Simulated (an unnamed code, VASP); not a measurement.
## One calculation of IrO2, two programs

INCAR

```
SYSTEM = IrO2
ALGO = Normal
EDIFF = 1E-6
ENCUT = 700
GGA = PS
GGA_COMPAT = .False.
ISIF = 2
ISMEAR = 0
LASPH = .True.
LCHARG = .False.
LREAL = .False.
LWAVE = .False.
NBANDS = 38
NELM = 120
PREC = Accurate
SIGMA = 0.1
```

Contents of KPOINTS:

```
k-points
0
Gamma
  4 4 6
  0 0 0
```

The input POSCAR:

```
IrO2
1.0
    4.5051000000      0.0000000000      0.0000000000
    0.0000000000      4.5051000000      0.0000000000
    0.0000000000      0.0000000000      3.1586000000
Ir O
2 4
Direct
    0.0000000000      0.0000000000      0.0000000000
    0.5000000000      0.5000000000      0.5000000000
    0.3077000000      0.3077000000      0.0000000000
    0.1923000000      0.8077000000      0.5000000000
    0.6923000000      0.6923000000      0.0000000000
    0.8077000000      0.1923000000      0.5000000000
```

Input for the unnamed code:

```yaml
crystal:
  lattice:
    - [4.5051, 0.0, 0.0]
    - [0.0, 4.5051, 0.0]
    - [0.0, 0.0, 3.1586]
  atoms:
    - { symbol: Ir, position: [0.0, 0.0, 0.0] }
    - { symbol: Ir, position: [0.5, 0.5, 0.5] }
    - { symbol: O, position: [0.3077, 0.3077, 0.0] }
    - { symbol: O, position: [0.1923, 0.8077, 0.5] }
    - { symbol: O, position: [0.6923, 0.6923, 0.0] }
    - { symbol: O, position: [0.8077, 0.1923, 0.5] }
basis:
  ecutwfc: 420
kpoints:
  mp_grid: { grid: [4, 4, 6] }
hamiltonian:
  xc: pbesol
  pseudopotentials: { kind: paw, paw: { folder: soft_1 } }
scf:
  occupations: { method: gaussian, width: 0.1 }
output:
  forces: true
  stress: true
  eigenvalues: true
```

Alike in both runs: task single point; functional PBEsol; k mesh 4 × 4 × 6; occupations gaussian, width 0.1 eV; no spin polarisation.

```csv
,VASP,unnamed code
version,VASP 6.6.1,unnamed code
potentials or method,"VASP PAW PBE potentials, release 64 (Ir_sv_GW, O)","scalar-relativistic, plane waves, PAW"
plane-wave cutoff (eV),700,420
valence electrons in the cell,58,58
```

```csv
,VASP,unnamed code,unnamed code less VASP
gap on the k mesh at the Fermi level (eV),none,none,-
pressure (GPa),-4.9,-4.6,+0.32
"traceless stress, the component that is largest in VASP (GPa)",-0.08,-0.10,-0.016
rms of the force components (eV/Å),0.077,0.081,+0.0040
```

VASP's potentials were made for PBE, not for PBEsol, and the unnamed code warns of the same on its side. Atom by atom the forces differ by 0.004 eV/Å (rms over components). A gap of «none» marks a metal or a gap that the smearing closes. The functional is the same, so the differences come from potentials, cutoffs and numerics.

Neither program's run includes spin-orbit coupling.

How long it took:

- unnamed code: 1.2 s of wall time on 4 threads of an Intel Xeon Platinum 8259CL (Skylake/Cascade Lake), started by `dft run input.yaml --threads 4 --pin off --max-ram 10240MiB --backend cpu --events-out ev --progress --plain --runs-dir out`.

Each run was timed once on a host shared with other jobs, which can slow it. A time includes anything else that the run computed. The unnamed code was a development build.
